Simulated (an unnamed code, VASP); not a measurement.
## SnSe2: VASP beside the unnamed code

File POSCAR:

```
SnSe2
1.0
    3.8110000000      0.0000000000      0.0000000000
   -1.9055000000      3.3004228138      0.0000000000
    0.0000000000      0.0000000000      6.1360000000
Sn Se
1 2
Direct
    0.0000000000      0.0000000000      0.0000000000
    0.6666666667      0.3333333333      0.7510000000
    0.3333333333      0.6666666667      0.2490000000
```

The input INCAR.step1:

```
SYSTEM = SnSe2
PREC = Accurate
ENCUT = 400
EDIFF = 1E-5
ISMEAR = -1
SIGMA = 0.05
LREAL = .False.
LASPH = .True.
NELM = 120
ALGO = Normal
ISIF = 2
LWAVE = .True.
NBANDS = 20
GGA = PE
GGA_COMPAT = .False.
```

The input INCAR.step2:

```
SYSTEM = SnSe2
PREC = Accurate
ENCUT = 400
EDIFF = 1E-6
ISMEAR = -1
SIGMA = 0.05
LREAL = .False.
LASPH = .True.
NELM = 120
ALGO = Normal
ISIF = 2
LWAVE = .False.
LCHARG = .True.
GGA = PE
LHFCALC = .True.
AEXX = 0.25
PRECFOCK = Normal
LELF = .True.
LVHAR = .True.
NBANDS = 20
ISTART = 1
GGA_COMPAT = .False.
```

File KPOINTS:

```
regular mesh
0
Gamma
  4 4 3
  0 0 0
```

Contents of input.yaml:

```yaml
crystal:
  lattice:
    - [3.811, 0.0, 0.0]
    - [-1.9055, 3.3004228138, 0.0]
    - [0.0, 0.0, 6.136]
  atoms:
    - { symbol: Sn, position: [0.0, 0.0, 0.0] }
    - { symbol: Se, position: [0.6666666667, 0.3333333333, 0.751] }
    - { symbol: Se, position: [0.3333333333, 0.6666666667, 0.249] }
hamiltonian:
  xc: pbe0
  pseudopotentials: { kind: paw }
kpoints:
  mp_grid: { grid: [4, 4, 3] }
  band_path:
    path:
      - [[0.0, 0.0, 0.0], [0.5, 0.0, 0.0], [0.3333333333, 0.3333333333, 0.0], [0.0, 0.0, 0.0], [0.0, 0.0, 0.5], [0.5, 0.0, 0.5], [0.3333333333, 0.3333333333, 0.5], [0.0, 0.0, 0.5]]
      - [[0.5, 0.0, 0.5], [0.5, 0.0, 0.0]]
      - [[0.3333333333, 0.3333333333, 0.0], [0.3333333333, 0.3333333333, 0.5]]
    npoints: 4
scf:
  occupations: { method: fermi_dirac, width: 0.05 }
  n_extra_bands: 7
output:
  forces: true
  stress: true
  eigenvalues: true
  fatbands: false
  write_density: true
  write_potential: true
  elf: true
  volumetric_format: npy
```

Alike in both runs: functional PBE0; k mesh 4 × 4 × 3; occupations fermi-dirac, width 0.05 eV; no spin polarisation.

|  | VASP | unnamed code |
| --- | --- | --- |
| version | VASP 6.6.1 | unnamed code |
| potentials or method | VASP PAW PBE potentials, release 64 (Sn_d, Se) | unnamed-code PAW |
| plane-wave cutoff (eV) | 400 | 420 |
| valence electrons in the cell | 26 | 46 |
| task | single point | band structure |

|  | VASP | unnamed code | unnamed code less VASP |
| --- | --- | --- | --- |
| gap on the k mesh at the Fermi level (eV) | 2.20 | 2.17 | -0.033 |
| least direct gap on the mesh (eV) | 2.61 | 2.58 | -0.027 |
| pressure (GPa) | 2.7 | 3.0 | +0.23 |
| traceless stress, the component that is largest in VASP (GPa) | 0.35 | 0.39 | +0.031 |
| rms of the force components (eV/Å) | 0.117 | 0.119 | +0.0028 |

Atom by atom the forces differ by 0.003 eV/Å (rms over components). With one functional, cell and mesh, what is left measures potentials, basis and numerics. VASP's potentials hold 26 valence electrons a cell and the unnamed code's 46, so a difference there can come from the potentials and not from the codes.

The k mesh is coarse, so the values compare programs but aren't converged.

Cost of the runs:

|  | VASP | unnamed code |
| --- | --- | --- |
| wall time | not given | 7.7 min |
| run on | 1 core | 2 threads |
| processor | Intel Xeon 8259CL | Intel Xeon at 2.5 GHz (Skylake/Cascade Lake) |
| launch command | `mpirun -np 1 vasp_std > vasp.out` | `dft run input.yaml --threads 2 --pin off --max-ram 5632MiB --backend cpu --events-out ev --progress --plain --runs-dir out` |

Each time is that of a single run on a shared host, so it is rough. A time includes anything else that the run computed. The unnamed code was a development build.
